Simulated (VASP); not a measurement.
# Zr (P6_3/mmc) in VASP: a series of runs, part 3 of 3

VASP 6.6.1. The steps go on from the part before.

### 6 Electric field gradients, LDA (equal xx and yy strain of -1 %)

Contents of INCAR:

```
SYSTEM = Zr
PREC     = Accurate       ! precision mode
ENCUT    = 400            ! plane-wave cutoff, eV
EDIFF    = 1E-8           ! SCF threshold, eV
ISMEAR   = -1             ! smearing method
SIGMA    = 0.03           ! smearing width, eV
LREAL    = .FALSE.        ! projectors in reciprocal space
LASPH    = .TRUE.         ! aspherical terms in the spheres
NELM     = 120            ! most SCF steps
ALGO     = Normal         ! electronic algorithm
ISIF     = 2              ! what is computed and relaxed
LWAVE    = .FALSE.        ! write WAVECAR
LCHARG   = .FALSE.        ! write CHGCAR
LEFG     = .TRUE.       
NBANDS   = 19             ! bands
GGA_COMPAT= .FALSE.
```

Contents of KPOINTS:

```
regular mesh
0
G
  13 13 7
  0 0 0
```

Contents of POSCAR:

```
Zr
1.0
    3.1996782403      0.0000000000      0.0000000000
   -1.5998391201      2.7710026399      0.0000000000
    0.0000000000      0.0000000000      5.1470000000
Zr
2
Direct
    0.3333333333      0.6666666667      0.2500000000
    0.6666666667      0.3333333333      0.7500000000
```

Potentials or basis: VASP PAW LDA potentials, release 64 (Zr_sv).

On the command line:

```
> cat potpaw_LDA.64/Zr_sv/POTCAR > POTCAR
> mpirun -np 1 vasp_std > vasp.out
```

OUTCAR:

```text
SYSTEM = Zr
   PREC = Accurate
   ENCUT = 400
   EDIFF = 1E-8
   ISMEAR = -1
   LREAL = .FALSE.
   LASPH = .TRUE.
   NELM = 120
   ISIF = 2

 ion  position               nearest neighbor table
   1  0.333  0.667  0.250-   2 3.17   2 3.17   2 3.17   2 3.17   2 3.17   2 3.17
   2  0.667  0.333  0.750-   1 3.17   1 3.17   1 3.17   1 3.17   1 3.17   1 3.17

  LATTYP: Found a hexagonal cell.
 ALAT       =     3.1996782403
 C/A-ratio  =     1.6085992445

  Lattice vectors:

 A1 = (   3.1996782403,   0.0000000000,   0.0000000000)
 A2 = (  -1.5998391201,   2.7710026399,   0.0000000000)
 A3 = (   0.0000000000,   0.0000000000,   5.1470000000)

Analysis of symmetry for initial positions (statically):
=====================================================================
 Subroutine PRICEL returns:
 Original cell was already a primitive cell.

 Routine SETGRP: Setting up the symmetry group for a
 hexagonal supercell.

 Subroutine GETGRP returns: Found 24 space group operations
 (whereof 12 operations were pure point group operations)
[... 718 lines left out ...]
     3.199678240  0.000000000  0.000000000     0.312531425  0.180440102  0.000000000
    -1.599839120  2.771002640  0.000000000     0.000000000  0.360880205  0.000000000
     0.000000000  0.000000000  5.147000000     0.000000000  0.000000000  0.194287935

 POSITION                                       TOTAL-FORCE (eV/Angst)
 -----------------------------------------------------------------------------------
     -0.00000      1.84734      1.28675         0.000000     -0.000000      0.000000
      1.59984      0.92367      3.86025        -0.000000      0.000000      0.000000
 -----------------------------------------------------------------------------------
    total drift:                               -0.000000      0.000000     -0.000000

  FREE ENERGIE OF THE ION-ELECTRON SYSTEM (eV)
  ---------------------------------------------------
  free  energy   TOTEN  =       -18.5561644055 eV

  energy  without entropy=      -18.5489277446  energy(sigma->0) =      -18.55254608

 Electric field gradients (V/A^2)
---------------------------------------------------------------------
 ion       V_xx      V_yy      V_zz      V_xy      V_xz      V_yz
---------------------------------------------------------------------
   1     -18.800   -18.800    37.600     0.000     0.000    -0.000
   2     -18.800   -18.800    37.600     0.000    -0.000     0.000
---------------------------------------------------------------------

 Electric field gradients after diagonalization (V/A^2)
 (convention: |V_zz| > |V_xx| > |V_yy|)
----------------------------------------------------------------------
 ion       V_xx      V_yy      V_zz     asymmetry (V_yy - V_xx)/ V_zz
----------------------------------------------------------------------
   1     -18.800   -18.800    37.600       0.000
   2     -18.800   -18.800    37.600       0.000
----------------------------------------------------------------------

           NMR quadrupolar parameters

 Cq : quadrupolar parameter    Cq=e*Q*V_zz/h
 eta: asymmetry parameters     (V_yy - V_xx)/ V_zz
 Q  : nuclear electric quadrupole moment in mb (millibarn)
----------------------------------------------------------------------
 ion       Cq(MHz)       eta       Q (mb)
----------------------------------------------------------------------
   1       0.091       0.000       1.000
   2       0.091       0.000       1.000
----------------------------------------------------------------------
```

OSZICAR:

```text
N       E                     dE             d eps       ncg     rms          rms(c)
DAV:   1     0.179541768873E+03    0.17954E+03   -0.11633E+04  3200   0.104E+03
DAV:   2    -0.464550185893E+01   -0.18419E+03   -0.18064E+03  3677   0.331E+02
DAV:   3    -0.189890233671E+02   -0.14344E+02   -0.14203E+02  5730   0.638E+01
DAV:   4    -0.193117131172E+02   -0.32269E+00   -0.32241E+00  3776   0.100E+01
DAV:   5    -0.193195011259E+02   -0.77880E-02   -0.77863E-02  4656   0.115E+00    0.150E+01
DAV:   6    -0.186831826285E+02    0.63632E+00   -0.94025E-01  3489   0.704E+00    0.594E+00
DAV:   7    -0.185543242916E+02    0.12886E+00   -0.57887E-01  4614   0.469E+00    0.107E+00
DAV:   8    -0.185559826167E+02   -0.16583E-02   -0.29060E-02  4279   0.136E+00    0.231E-01
DAV:   9    -0.185561714070E+02   -0.18879E-03   -0.11294E-03  4141   0.275E-01    0.274E-02
DAV:  10    -0.185561631930E+02    0.82140E-05   -0.38287E-05  4527   0.387E-02    0.203E-02
DAV:  11    -0.185561644421E+02   -0.12492E-05   -0.55933E-06  3665   0.249E-02    0.153E-03
DAV:  12    -0.185561644030E+02    0.39092E-07   -0.23365E-07  4345   0.315E-03    0.136E-03
DAV:  13    -0.185561644055E+02   -0.24188E-08   -0.20964E-08  2870   0.853E-04
   1 F= -.18556164E+02 E0= -.18552546E+02  d E =-.723666E-02
```

It took 22 s on 1 thread of Intel Xeon 8481C, shared host; peak memory 0.16 GiB.

Results:

| Item | Value |
| --- | --- |
| Free energy | -18.5562 eV |
| Pressure | -4.5 GPa |
| Band gap on the k mesh | zero (bands 12 and 13 overlap by 1.09 eV) |
| Largest electric field gradient by atom | Zr +37.6 V/Å² |

Electric field gradients, principal values (V/Å²):
```tsv
atom	least	middle	greatest (by size)
1 Zr	-18.800	-18.800	37.600
2 Zr	-18.800	-18.800	37.600
```

Caveat: the cell differs from its parent crystal (equal xx and yy strain of -1 %); the cell stands under tension; without QUAD_EFG the Cq values of the log hold for a quadrupole moment of 1 mb, not for the nuclei.

### 7 Summary

```tsv
cell	gap on the mesh (eV)	pressure (GPa)
a = 3.232, b = 3.232, c = 5.250 Å, angles 90.0, 90.0, 120.0°, 2 atoms	none	-7.9
a = 3.264, b = 3.264, c = 5.147 Å, angles 90.0, 90.0, 120.0°, 2 atoms	none	-7.8
a = 3.232, b = 3.232, c = 5.198 Å, angles 90.0, 90.0, 120.0°, 2 atoms	none	-7.1
a = 3.297, b = 3.297, c = 5.147 Å, angles 90.0, 90.0, 120.0°, 2 atoms	none	-9.2
a = 3.200, b = 3.200, c = 5.147 Å, angles 90.0, 90.0, 120.0°, 2 atoms	none	-4.5
```

Alike in all rows: task electric field gradients; level LDA; potentials or basis VASP PAW LDA potentials, release 64 (Zr_sv); no spin polarisation; k mesh 13 × 13 × 7; cutoff (eV) 400; smearing fermi-dirac 0.03 eV.

Caveats: the cell stands under tension.

Total energies depend on the potentials used, so only differences within one code and one set of settings carry meaning.
